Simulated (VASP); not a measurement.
Set up this calculation in VASP 6.6.1, as the native input.

- Task: single point
- Functional: PBEsol
- Potentials or basis: VASP PAW PBE potentials, release 64 (Hf_pv, N)
- Cutoff: 520 eV
- k mesh: 10 × 10 × 16
- Occupations: gaussian, width 0.15 eV
- Spin: no spin polarisation
- Dipole correction: no
- Further INCAR settings: ALGO = Normal; EDIFF = 1e-07; NBANDS = 34

The structure of Hf2N lies in POSCAR:

```
Hf2N
1.0
    5.3680895700      0.0000000000      0.0000000000
    0.0000000000      5.3680895700      0.0000000000
    0.0000000000      0.0000000000      3.1407994627
Hf N
4 2
Direct
    0.2954633019      0.2954633019      0.0000000000
    0.7045366981      0.7045366981      0.0000000000
    0.7954633019      0.2045366981      0.5000000000
    0.2045366981      0.7954633019      0.5000000000
    0.0000000000      0.0000000000      0.0000000000
    0.5000000000      0.5000000000      0.5000000000
```

This cell differs from its parent crystal: ratio of the length along z to the lengths across it x 0.96, volume and fractional coordinates fixed.

The input as run:

INCAR

```
SYSTEM = Hf2N
ALGO = Normal
EDIFF = 1E-7
ENCUT = 520
GGA = PS
ISIF = 2
ISMEAR = 0
LASPH = .True.
LCHARG = .False.
LREAL = .False.
LWAVE = .False.
NBANDS = 34
NELM = 80
PREC = Accurate
SIGMA = 0.15
```

KPOINTS

```
k-points
0
Gamma
  10 10 16
  0 0 0
```

Potentials or basis: VASP PAW PBE potentials, release 64 (Hf_pv, N).

The run is started by

```sh
$ cat potpaw_PBE.64/Hf_pv/POTCAR potpaw_PBE.64/N/POTCAR > POTCAR
$ mpirun -np 1 vasp_std > vasp.out
```

It gave:

* Pressure: -0.5 GPa
* Largest force: 0.061 eV/Å
* Band gap on the k mesh: zero (bands 25 and 26 overlap by 2.63 eV)

Caveat: the stress differs along the axes, from -5 to 8 GPa; the PAW data sets were made with another functional, which shifts forces and pressure a little; spin-orbit coupling is left out, which moves the levels of the heavy elements.

Wall time 3.1 min on 1 thread of Intel(R) Xeon(R) 6975P-C (Granite Rapids), with other jobs on the host, peak memory 0.52 GiB.
